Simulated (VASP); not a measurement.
# B3Ru (Pm-3n) in VASP: notebook

Runs on B3Ru. Level: PBE. Tasks: relaxation of cell and atoms, single point.

Program: VASP 6.6.1. These are calculated values, not measurements. Logs are shortened: lines on timing, memory, paths and dates and some standing lists are left out, and cuts for length are marked.

## Step 1: The cell of the first run

The structure is cubic, space group Pm-3n (No. 223). Conventional cell: a = 3.994 Å, b = 3.994 Å, c = 3.994 Å, α = 90.00°, β = 90.00°, γ = 90.00°. Within 2.6 Å of B (site symmetry -4m2) lie 10 B at 2.00 to 2.45 Å and 4 Ru at 2.23 Å. Within 3.0 Å of Ru (site symmetry m-3) lie 12 B at 2.23 Å.

The cell was generated, and may not be a known phase.

## Step 2: Relaxation of cell and atoms, PBE

INCAR reads:

```
SYSTEM = B3Ru
PREC = Accurate
ENCUT = 500
EDIFF = 1E-7
ISMEAR = 0
SIGMA = 0.1
LREAL = .FALSE.
LASPH = .TRUE.
NELM = 120
ALGO = Normal
ISIF = 3
LWAVE = .FALSE.
LCHARG = .FALSE.
GGA = PE
IBRION = 2
NSW = 90
EDIFFG = -0.04
GGA_COMPAT = .FALSE.
NELMIN = 4
```

KPOINTS reads:

```
regular mesh
0
G
  4 4 4
  0 0 0
```

POSCAR reads:

```
B3Ru
1.0
    3.9938873800      0.0000000000      0.0000000000
    0.0000000000      3.9938873800      0.0000000000
    0.0000000000      0.0000000000      3.9938873800
B Ru
6 2
Direct
    0.2500000000      0.0000000000      0.5000000000
    0.7500000000      0.0000000000      0.5000000000
    0.0000000000      0.5000000000      0.2500000000
    0.0000000000      0.5000000000      0.7500000000
    0.5000000000      0.7500000000      0.0000000000
    0.5000000000      0.2500000000      0.0000000000
    0.0000000000      0.0000000000      0.0000000000
    0.5000000000      0.5000000000      0.5000000000
```

Potentials or basis: VASP PAW PBE potentials, release 64 (B, Ru_pv).

Launch:

```bash
> cat potpaw_PBE.64/B/POTCAR potpaw_PBE.64/Ru_pv/POTCAR > POTCAR
> mpirun -np 1 vasp_std > vasp.out
```

OUTCAR:

```text
SYSTEM = B3Ru
   PREC = Accurate
   ENCUT = 500
   EDIFF = 1E-7
   ISMEAR = 0
   LREAL = .FALSE.
   LASPH = .TRUE.
   NELM = 120
   ISIF = 3
   GGA = PE
   IBRION = 2
   NSW = 90
   EDIFFG = -0.04
   NELMIN = 4

 ion  position               nearest neighbor table
   1  0.250  0.000  0.500-   2 2.00   2 2.00   8 2.23   7 2.23   8 2.23   7 2.23
   2  0.750  0.000  0.500-   1 2.00   1 2.00   8 2.23   7 2.23   8 2.23   7 2.23
   3  0.000  0.500  0.250-   4 2.00   4 2.00   8 2.23   7 2.23   7 2.23   8 2.23
   4  0.000  0.500  0.750-   3 2.00   3 2.00   8 2.23   7 2.23   7 2.23   8 2.23
   5  0.500  0.750  0.000-   6 2.00   6 2.00   8 2.23   8 2.23   7 2.23   7 2.23
   6  0.500  0.250  0.000-   5 2.00   5 2.00   8 2.23   8 2.23   7 2.23   7 2.23
   7  0.000  0.000  0.000-   1 2.23   2 2.23   3 2.23   4 2.23   5 2.23   6 2.23   1 2.23   2 2.23
                             3 2.23   4 2.23   5 2.23   6 2.23
   8  0.500  0.500  0.500-   1 2.23   2 2.23   3 2.23   4 2.23   5 2.23   6 2.23   5 2.23   6 2.23
                             1 2.23   2 2.23   3 2.23   4 2.23

  LATTYP: Found a simple cubic cell.
 ALAT       =     3.9938873800

  Lattice vectors:

 A1 = (   3.9938873800,   0.0000000000,   0.0000000000)
 A2 = (   0.0000000000,   3.9938873800,   0.0000000000)
 A3 = (   0.0000000000,   0.0000000000,   3.9938873800)

Analysis of symmetry for initial positions (statically):
=====================================================================
 Subroutine PRICEL returns:
 Original cell was already a primitive cell.

 Routine SETGRP: Setting up the symmetry group for a
 simple cubic supercell.

 Subroutine GETGRP returns: Found 48 space group operations
 (whereof 24 operations were pure point group operations)
 out of a pool of 48 trial point group operations.

The static configuration has the point symmetry T_h .
 The point group associated with its full space group is O_h .

Analysis of symmetry for dynamics (positions and initial velocities):
=====================================================================
 Subroutine PRICEL returns:
 Original cell was already a primitive cell.

 Routine SETGRP: Setting up the symmetry group for a
 simple cubic supercell.

 Subroutine GETGRP returns: Found 48 space group operations
 (whereof 24 operations were pure point group operations)
 out of a pool of 48 trial point group operations.

The dynamic configuration has the point symmetry T_h .
 The point group associated with its full space group is O_h .

 Subroutine INISYM returns: Found 48 space group operations
 (whereof 24 operations are pure point group operations),
 and found     1 'primitive' translations

----------------------------------------------------------------------------------------

                                     Primitive cell

  volume of cell :      63.7070

[... 75 lines left out ...]
 SYSTEM =  B3Ru
   PREC   = accura    normal or accurate (medium, high low for compatibility)
   ISTART =      0    job   : 0-new  1-cont  2-samecut
   ICHARG =      2    charge: 1-file 2-atom 10-const
   ISPIN  =      1    spin polarized calculation?
   LNONCOLLINEAR =      F non collinear calculations
   LSORBIT =      F    spin-orbit coupling
   LASPH  =      T    aspherical Exc in radial PAW
   ENCUT  =  500.0 eV  36.75 Ry    6.06 a.u.   7.28  7.28  7.28*2*pi/ulx,y,z
   NELM   =    120;   NELMIN=  4; NELMDL= -5     # of ELM steps
   EDIFF  = 0.1E-06   stopping-criterion for ELM
   LREAL  =      F    real-space projection
   EDIFFG = -.4E-01   stopping-criterion for IOM
   NSW    =     90    number of steps for IOM
   IBRION =      2    ionic relax: 0-MD 1-quasi-New 2-CG
   NFREE  =      1    steps in history (QN), initial steepest desc. (CG)
   ISIF   =      3    stress and relaxation
   ISYM   =      2    0-nonsym 1-usesym 2-fastsym
   POTIM  = 0.5000    time-step for ionic-motion
   TEBEG  =    0.0;   TEEND  =   0.0 temperature during run
   PSTRESS=    0.0 pullay stress
   NELECT =      46.0000    total number of electrons
   NUPDOWN=      -1.0000    fix difference up-down
   EMIN   =  10.00;   EMAX   =-10.00  energy-range for DOS
   EFERMI =   0.00;   METHOD = LEGACY
   ISMEAR =     0;   SIGMA  =   0.10  broadening in eV -4-tet -1-fermi 0-gaus
   EFERMI_NEDOS =   21; number of points for ismear=-14 and -15
   IALGO  =     38    algorithm
   IMIX   =      4    mixing-type and parameters
     AMIX     =   0.40;   BMIX     =  1.00
     AMIX_MAG =   1.60;   BMIX_MAG =  1.00
  volume/ion in A,a.u.               =       7.96        53.74
  Fermi-wavevector in a.u.,A,eV,Ry     =   1.468695  2.775431 29.348653  2.157065
  Thomas-Fermi vector in A             =   2.584162
   LORBIT       =      0    0 simple, 1 ext, 2 COOP (PROOUT), +10 PAW based schemes
   GGA     = PE    functional components
   LHFCALC =     F    Hartree Fock is set to
   AEXX    =    0.0000 exact exchange contribution
   IVDW    =     0    specifies the selected vdW correction
   LEPSILON=     F    determine dielectric tensor
   LRPA    =     F    only Hartree local field effects (RPA)
 conjugate gradient relaxation of ions
 non-spin polarized calculation
 Gauss-broadening in eV      SIGMA  =   0.10
  energy-cutoff  :      500.00
  volume of cell :       63.71
 maximum number of plane-waves:      1647
 NGX is ok and might be reduce to    30

--------------------------------------- Ionic step        1  -------------------------------------------

 number of electron      46.0000000 magnetization

 Free energy of the ion-electron system (eV)
  ---------------------------------------------------
  ext. energy  EPLUGINS =         0.00000000
  ---------------------------------------------------
  free energy    TOTEN  =       -54.76607816 eV

  energy without entropy =      -54.74685286  energy(sigma->0) =      -54.75646551

 E-fermi :  10.4134     XC(G=0): -13.3857

 val. band max:       10.3914549785   @ k =   0.2500   0.2500   0.0000
 cond. band min:      10.4516370677   @ k =   0.5000   0.2500   0.0000
 fundamental gap:      0.0601820892
 Fermi energy:        10.4134466891

 k-point     1 :       0.0000    0.0000    0.0000
  band No.  band energies     occupation
      1     -32.2419      2.00000
      2     -32.2419      2.00000
      3     -32.2419      2.00000
      4     -32.1818      2.00000
      5     -32.1818      2.00000
      6     -32.1818      2.00000
[... 382 lines left out ...]
--------------------------------------- Ionic step        3  -------------------------------------------

 number of electron      46.0000021 magnetization

 Free energy of the ion-electron system (eV)
  ---------------------------------------------------
  ext. energy  EPLUGINS =         0.00000000
  ---------------------------------------------------
  free energy    TOTEN  =       -54.83224583 eV

  energy without entropy =      -54.81347983  energy(sigma->0) =      -54.82286283

 E-fermi :   9.9533     XC(G=0): -13.2246

 val. band max:        9.9276771379   @ k =   0.2500   0.2500   0.0000
 cond. band min:       9.9954645589   @ k =   0.5000   0.2500   0.0000
 fundamental gap:      0.0677874210
 Fermi energy:         9.9532726060

 k-point     1 :       0.0000    0.0000    0.0000
  band No.  band energies     occupation
      1     -32.6454      2.00000
      2     -32.6454      2.00000
      3     -32.6454      2.00000
      4     -32.5935      2.00000
      5     -32.5935      2.00000
      6     -32.5935      2.00000
[... 334 lines left out ...]
  FREE ENERGIE OF THE ION-ELECTRON SYSTEM (eV)
  ---------------------------------------------------
  free  energy   TOTEN  =       -54.8322458271 eV

  energy  without entropy=      -54.8134798293  energy(sigma->0) =      -54.82286283

 reached required accuracy - stopping structural energy minimisation
```

OSZICAR:

```text
N       E                     dE             d eps       ncg     rms          rms(c)
DAV:   1     0.377138047268E+03    0.37714E+03   -0.24651E+04   576   0.160E+03
DAV:   2    -0.338490414376E+02   -0.41099E+03   -0.39881E+03   588   0.444E+02
DAV:   3    -0.579495231066E+02   -0.24100E+02   -0.23468E+02   736   0.901E+01
[... 33 lines left out ...]
DAV:   6    -0.548322498704E+02   -0.37284E-03   -0.11681E-03   620   0.198E-01    0.492E-02
DAV:   7    -0.548322516410E+02   -0.17705E-05   -0.24229E-04   704   0.851E-02    0.180E-02
DAV:   8    -0.548322459356E+02    0.57054E-05   -0.30229E-05   696   0.344E-02    0.287E-03
DAV:   9    -0.548322458074E+02    0.12818E-06   -0.75757E-07   616   0.564E-03    0.174E-03
DAV:  10    -0.548322458271E+02   -0.19673E-07   -0.21788E-08   352   0.109E-03
   3 F= -.54832246E+02 E0= -.54822863E+02  d E =-.661677E-01
```

Wall time 76 s (1 thread of Intel Xeon 8481C, shared host); peak memory 0.18 GiB.

Results:

| Item | Value |
| --- | --- |
| Free energy | -54.8322 eV |
| Relaxed volume | 8.23 Å³/atom |
| Relaxed cell | a = 4.037 Å, b = 4.037 Å, c = 4.037 Å, α = 90.00°, β = 90.00°, γ = 90.00° |
| Space group after relaxing (to 0.1 Å) | Pm-3n (No. 223) |
| Energy gained by relaxing | 8.3 meV/atom |
| Ionic steps | 3 |
| Pressure after relaxing | -0.1 GPa |
| Band gap on the k mesh | zero (bands 23 and 24 overlap by 3.32 eV) |

The path:
```csv
step,energy change (eV),largest force (eV/Å),pressure (GPa),volume (Å³)
1,0.0000,0.0000,10.47,63.71
2,0.0417,0.0000,-11.75,68.63
3,-0.0662,0.0000,-0.10,65.81
```

Final structure:
```
B Ru
1.0
     4.03737    0.00000    0.00000
     0.00000    4.03737    0.00000
     0.00000    0.00000    4.03737
B Ru
6 2
Direct
  0.25000 0.00000 0.50000
  0.75000 0.00000 0.50000
  0.00000 0.50000 0.25000
  0.00000 0.50000 0.75000
  0.50000 0.75000 0.00000
  0.50000 0.25000 0.00000
  0.00000 0.00000 0.00000
  0.50000 0.50000 0.50000
```

Levels at points of the mesh, in eV from the Fermi level:
```
           k point  band 19  band 20  band 21  band 22  band 23  band 24  band 25  band 26  band 27  band 28
(0.00, 0.00, 0.00)    -1.97    -1.97    -1.97     1.21     1.21     1.21     3.01     3.01     3.58     3.58
(0.50, 0.00, 0.00)    -2.85    -2.85     0.65     0.65     1.00     1.00     3.08     3.08     4.45     4.45
(0.50, 0.50, 0.00)    -1.42    -1.42    -1.35    -1.05    -0.98    -0.98     3.20     4.35     4.90     4.93
(0.50, 0.50, 0.50)    -1.07    -1.07    -1.07    -1.07    -1.07    -1.07     4.51     4.51     4.51     4.51
```

Caveat: the k points lie up to 0.39 Å⁻¹ apart in the final cell, too coarse for converged energies and pressures of a metal.

## Step 3: Single point, PBE

INCAR reads:

```
SYSTEM = B3Ru
PREC = Accurate
ENCUT = 500
EDIFF = 1E-6
ISMEAR = 0
SIGMA = 0.1
LREAL = .FALSE.
LASPH = .TRUE.
NELM = 120
ALGO = Normal
ISIF = 2
LWAVE = .FALSE.
LCHARG = .TRUE.
GGA = PE
LELF = .TRUE.
LVHAR = .TRUE.
NBANDS = 33
GGA_COMPAT = .FALSE.
```

KPOINTS reads:

```
Automatic mesh
0
G
  4 4 4
  0 0 0
```

POSCAR is that of step 2.

Potentials or basis: VASP PAW PBE potentials, release 64 (B, Ru_pv).

Launch:

```bash
> cat potpaw_PBE.64/B/POTCAR potpaw_PBE.64/Ru_pv/POTCAR > POTCAR
> mpirun -np 1 vasp_std > vasp.out
```

Wall time 30 s (1 thread of Intel Xeon 8481C, shared host); peak memory 0.17 GiB.

The run converged. Its results:

```yaml
Free_energy: -54.7661 eV
Pressure: 10.5 GPa
Band_gap_on_the_k_mesh: zero (bands 23 and 24 overlap by 3.45 eV)
```

Levels at points of the mesh, in eV from the Fermi level:
| k point | band 21 | band 22 | band 23 | band 24 | band 25 | band 26 |
| --- | --- | --- | --- | --- | --- | --- |
| (0.00, 0.00, 0.00) | -2.07 | 1.28 | 1.28 | 1.28 | 3.13 | 3.13 |
| (0.50, 0.00, 0.00) | 0.67 | 0.67 | 1.03 | 1.03 | 3.24 | 3.24 |
| (0.50, 0.50, 0.00) | -1.42 | -1.11 | -1.02 | -1.02 | 3.25 | 4.39 |
| (0.50, 0.50, 0.50) | -1.13 | -1.13 | -1.13 | -1.13 | 4.60 | 4.60 |

Caveat: the k points lie up to 0.39 Å⁻¹ apart, too coarse for converged energies and pressures of a metal.

The gap in the log of VASP goes by the Fermi energy; the results here count the filled bands.